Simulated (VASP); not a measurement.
# Be16H (a cell with a defect) in VASP: single point with PBE+D3(BJ)

Aim: the single point of Be16H (a cell with a defect) with PBE+D3(BJ).

Program: VASP 6.6.1. These are calculated values, not measurements. Logs are shortened: lines on timing, memory, paths and dates and some standing lists are left out, and cuts for length are marked.

### Step 1. The cell of the first run

The cell holds a defect, 17 atoms: a = 4.580 Å, b = 3.966 Å, c = 7.177 Å, α = 90.00°, β = 90.00°, γ = 90.00°.

### Step 2. Single point, PBE+D3(BJ)

INCAR reads:

```
SYSTEM = Be16H
PREC = Accurate
ENCUT = 520
EDIFF = 1E-7
ISMEAR = -1
SIGMA = 0.05
LREAL = Auto
LASPH = .TRUE.
NELM = 100
ALGO = Normal
ISIF = 2
LWAVE = .FALSE.
LCHARG = .FALSE.
GGA = PE
IVDW = 12
NBANDS = 30
```

KPOINTS reads:

```
Automatic mesh
0
G
  4 4 3
  0 0 0
```

POSCAR reads:

```
Be16H
1.0
   -2.2900000000     -3.9663960000      0.0000000000
    3.4350000000     -1.9831980000      0.0000000000
    0.0000000000      0.0000000000      7.1768600000
Be H
16 1
Direct
    0.7493820464      0.4991239343      0.0002509346
    0.5012653611      0.3293335841      0.2489770514
    0.7420062575      0.4962076385      0.5039743768
    0.5011529799      0.3300714020      0.7528780440
    0.5010886567      0.0043838064     -0.0026399218
    0.2602114323      0.8387353080      0.2462353385
    0.5013138999      0.0050398286      0.5013898379
    0.2528689236      0.8350649421      0.7500638411
    0.2529892535      0.4993648177      0.0002615431
    0.0010720885      0.3255434004      0.2460301019
    0.2604008396      0.4957580206      0.5040606465
    0.0011249940      0.3391460742      0.7530220189
    0.0010755008     -0.0046538495     -0.0028948111
    0.7419453891      0.8383431521      0.2462735278
    0.0010417284      0.0086683562      0.5040594462
    0.7494122613      0.8352305194      0.7500380569
    0.0022406872      0.6671384648      0.3748197674
```

Potentials or basis: VASP PAW PBE potentials, release 64 (Be, H).

On the command line:

```
cat potpaw_PBE.64/Be/POTCAR potpaw_PBE.64/H/POTCAR > POTCAR
mpirun -np 1 vasp_std > vasp.out
```

OUTCAR:

```text
SYSTEM = Be16H
   PREC = Accurate
   ENCUT = 520
   EDIFF = 1E-7
   ISMEAR = -1
   LREAL = Auto
   LASPH = .TRUE.
   NELM = 100
   ISIF = 2
   GGA = PE
   IVDW = 12
 IVDW          = 12

 ion  position               nearest neighbor table
   1  0.749  0.499  0.000-  12 2.21   4 2.21  10 2.22  14 2.22   2 2.22  16 2.24   5 2.27   9 2.27
                            13 2.28   5 2.30   9 2.31  13 2.31
   2  0.501  0.329  0.249-   5 2.22   1 2.22   9 2.22   7 2.22   3 2.24  11 2.24   6 2.24  14 2.24
                            10 2.29  10 2.29  14 2.30   6 2.30
   3  0.742  0.496  0.504-   4 2.20  11 2.21  16 2.22  12 2.23   2 2.24   7 2.24  15 2.27  14 2.29
                             7 2.30  10 2.30  15 2.35  11 2.37
   4  0.501  0.330  0.753-   5 2.18  11 2.20   3 2.20   1 2.21   9 2.21   7 2.22  16 2.27   8 2.27
                            12 2.29  12 2.29   8 2.30  16 2.30
   5  0.501  0.004  0.997-   4 2.18   6 2.20  14 2.20   8 2.21  16 2.21   2 2.22   1 2.27   9 2.27
                            13 2.29  13 2.29   9 2.30   1 2.30
   6  0.260  0.839  0.246-   5 2.20  14 2.21   9 2.22  13 2.23   2 2.24   7 2.24  10 2.27  11 2.30
                            15 2.30   2 2.30  10 2.36  14 2.37
   7  0.501  0.005  0.501-   4 2.22  16 2.22   8 2.22   2 2.22  14 2.24  11 2.24   6 2.24   3 2.24
                            15 2.29  15 2.29   3 2.30  11 2.30
   8  0.253  0.835  0.750-  13 2.21   5 2.21  15 2.22  11 2.22   7 2.22   9 2.24   4 2.27  16 2.27
                            12 2.28   4 2.30  16 2.31  12 2.31
   9  0.253  0.499  0.000-  12 2.21   4 2.21  10 2.22   6 2.22   2 2.22   8 2.24   5 2.27   1 2.27
                            13 2.28   5 2.30   1 2.31  13 2.31
  10  0.001  0.326  0.246-  13 2.22   1 2.22   9 2.22  15 2.24   6 2.27  14 2.27   2 2.29   2 2.29
                             3 2.30  11 2.30  14 2.35   6 2.36
  11  0.260  0.496  0.504-   4 2.20   3 2.21   8 2.22  12 2.23   2 2.24   7 2.24  15 2.27   6 2.30
                            10 2.30   7 2.30  15 2.36   3 2.37
  12  0.001  0.339  0.753-   1 2.21   9 2.21  15 2.22  13 2.22  11 2.23   3 2.23   8 2.28  16 2.28
                             4 2.29   4 2.29  16 2.31   8 2.31
  13  0.001  0.995  0.997-  16 2.21   8 2.21  10 2.22  12 2.22   6 2.23  14 2.23   9 2.28   1 2.28
                             5 2.29   5 2.29   1 2.31   9 2.31
  14  0.742  0.838  0.246-   5 2.20   6 2.21   1 2.22  13 2.23   7 2.24   2 2.24  10 2.27   3 2.29
                            15 2.30   2 2.30  10 2.35   6 2.37
  15  0.001  0.009  0.504-  12 2.22  16 2.22   8 2.22  10 2.24  11 2.27   3 2.27   7 2.29   7 2.29
                             6 2.30  14 2.30   3 2.35  11 2.36
  16  0.749  0.835  0.750-  13 2.21   5 2.21  15 2.22   3 2.22   7 2.22   1 2.24   4 2.27   8 2.27
                            12 2.28   4 2.30   8 2.31  12 2.31
  17  0.002  0.667  0.375-

  LATTYP: Found a simple orthorhombic cell.
 ALAT       =     3.9663962620
 B/A-ratio  =     1.1547004875
 C/A-ratio  =     1.8094157835

  Lattice vectors:

 A1 = (  -3.4350000000,   1.9831980000,   0.0000000000)
 A2 = (  -2.2900000000,  -3.9663960000,   0.0000000000)
 A3 = (   0.0000000000,   0.0000000000,   7.1768600000)

Analysis of symmetry for initial positions (statically):
[... 172 lines left out ...]
   IALGO  =     38    algorithm
   IMIX   =      4    mixing-type and parameters
     AMIX     =   0.40;   BMIX     =  1.00
     AMIX_MAG =   1.60;   BMIX_MAG =  1.00
  volume/ion in A,a.u.               =       7.67        51.75
  Fermi-wavevector in a.u.,A,eV,Ry     =   1.035573  1.956950 14.591049  1.072412
  Thomas-Fermi vector in A             =   2.169923
   LORBIT       =      0    0 simple, 1 ext, 2 COOP (PROOUT), +10 PAW based schemes
   GGA     = PE    functional components
   LHFCALC =     F    Hartree Fock is set to
   AEXX    =    0.0000 exact exchange contribution
   IVDW    =    12    specifies the selected vdW correction
   LEPSILON=     F    determine dielectric tensor
   LRPA    =     F    only Hartree local field effects (RPA)
 non-spin polarized calculation
  energy-cutoff  :      520.00
  volume of cell :      130.38
 maximum number of plane-waves:      3529
 NGX is ok and might be reduce to    36

 number of electron      33.0000000 magnetization

 Free energy of the ion-electron system (eV)
  ---------------------------------------------------
  ext. energy  EPLUGINS =         0.00000000
  ---------------------------------------------------
  free energy    TOTEN  =       -61.72430713 eV

  energy without entropy =      -61.70650215  energy(sigma->0) =      -61.71540464

 E-fermi :   7.5324     XC(G=0): -10.5854

 val. band max:        7.4572284766   @ k =   0.2500   0.0000   0.0000
 cond. band min:       7.5967956504   @ k =   0.5000   0.0000   0.0000
 fundamental gap:      0.1395671738
 Fermi energy:         7.5323583917

 k-point     1 :       0.0000    0.0000    0.0000
  band No.  band energies     occupation
      1      -5.1880      2.00000
      2      -3.0149      2.00000
      3      -2.1739      2.00000
      4      -0.2055      2.00000
      5       0.9657      2.00000
      6       1.5593      2.00000
[... 733 lines left out ...]
     27      13.2244      0.00000
     28      13.4152      0.00000

 [... further k-points ...]

 [bands above 28 left out]

------------------------ aborting loop because EDIFF is reached ----------------------------------------

 Edisp (eV)   -5.70787

 E8    (eV) :    -1.9581

  FORCE on cell =-STRESS in cart. coord.  units (eV):
  Direction    XX          YY          ZZ          XY          YZ          ZX
  --------------------------------------------------------------------------------------
  -------------------------------------------------------------------------------------
  Total      -5.36958    -6.23578    -6.44198    -0.74698    -0.20737     0.36259
  in kB     -65.98646   -76.63119   -79.16516    -9.17957    -2.54830     4.45591
  external pressure =      -73.93 kB  Pullay stress =        0.00 kB

 VOLUME and BASIS-vectors are now :
 -----------------------------------------------------------------------------
  energy-cutoff  :      520.00
  volume of cell :      130.38
      direct lattice vectors                 reciprocal lattice vectors
    -2.290000000 -3.966396000  0.000000000    -0.109170306 -0.189088533  0.000000000
     3.435000000 -1.983198000  0.000000000     0.218340611 -0.126059022  0.000000000
     0.000000000  0.000000000  7.176860000     0.000000000  0.000000000  0.139336702

 POSITION                                       TOTAL-FORCE (eV/Angst)
 -----------------------------------------------------------------------------------
     -0.00159     -3.96221      0.00180         0.003771     -0.002632     -0.002989
     -0.01664     -2.64135      1.78687         0.000107     -0.000744     -0.007040
      0.00528     -3.92717      3.61695        -0.003949      0.003029      0.002189
     -0.01385     -2.64237      5.40330         0.000472     -0.001534      0.004659
     -1.13243     -1.99621      7.15791        -0.002797      0.000258      0.000535
      2.28517     -2.69548      1.76720        -0.005486     -0.002287     -0.001577
[... 9 lines left out ...]
      1.15286     -4.62889      5.38292        -0.001754      0.002518     -0.001628
      2.28649     -1.33196      2.69003         0.003846      0.004608      0.006664
 -----------------------------------------------------------------------------------
    total drift:                                0.000529      0.000229      0.000784

  FREE ENERGIE OF THE ION-ELECTRON SYSTEM (eV)
  ---------------------------------------------------
  free  energy   TOTEN  =       -67.4321802049 eV

  energy  without entropy=      -67.4143752254  energy(sigma->0) =      -67.42327772
```

stdout:

```text
POSCAR found type information on POSCAR BeH
 POSCAR found :  2 types and      17 ions
 scaLAPACK will be used
 LDA part: xc-table for (Slater+PW92), standard interpolation
 POSCAR, INCAR and KPOINTS ok, starting setup
 FFT: planning ... GRIDC
 FFT: planning ... GRID_SOFT
 FFT: planning ... GRID
 WAVECAR not read
 entering main loop
```

Wall time 1.8 min (1 thread of Intel Xeon 8481C, shared host); peak memory 0.26 GiB.

Results:

| Property | Result |
| --- | --- |
| Free energy | -67.4322 eV |
| Pressure | -7.4 GPa |
| Largest force | 0.009 eV/Å |
| Band gap on the k mesh | zero (an odd number of electrons rules out a gap without spin polarisation) |
| Dispersion energy per atom | -0.336 eV |

Forces in eV/Å, atoms in the order of the input:
```
Be   0.004 -0.003 -0.003
Be   0.000 -0.001 -0.007
Be  -0.004  0.003  0.002
Be   0.000 -0.002  0.005
Be  -0.003  0.000  0.001
Be  -0.005 -0.002 -0.002
Be   0.001  0.001  0.002
Be   0.001 -0.003 -0.005
Be  -0.001  0.003 -0.001
Be   0.004 -0.004  0.003
Be   0.003  0.002 -0.002
Be  -0.003  0.000  0.002
Be   0.000 -0.002  0.001
Be   0.001  0.001 -0.004
Be  -0.001 -0.002  0.004
Be  -0.002  0.003 -0.002
H    0.004  0.005  0.007
```

Levels at points of the mesh, in eV from the Fermi level:
```csv
k point,band 14,band 15,band 16,band 17,band 18,band 19
"(0.00, 0.00, 0.00)",-3.81,-0.16,-0.15,0.20,0.28,0.64
"(0.50, 0.00, 0.00)",-2.68,-2.56,-2.41,-0.53,0.06,0.10
"(0.00, 0.50, 0.00)",-3.83,-2.95,-2.76,0.07,0.36,0.53
"(0.50, 0.50, 0.00)",-1.09,-1.07,-1.05,0.24,0.27,0.40
```

Caveat: the k points lie up to 0.40 Å⁻¹ apart, too coarse for converged energies and pressures of a metal.

The gap in the log of VASP goes by the Fermi energy; the results here count the filled bands.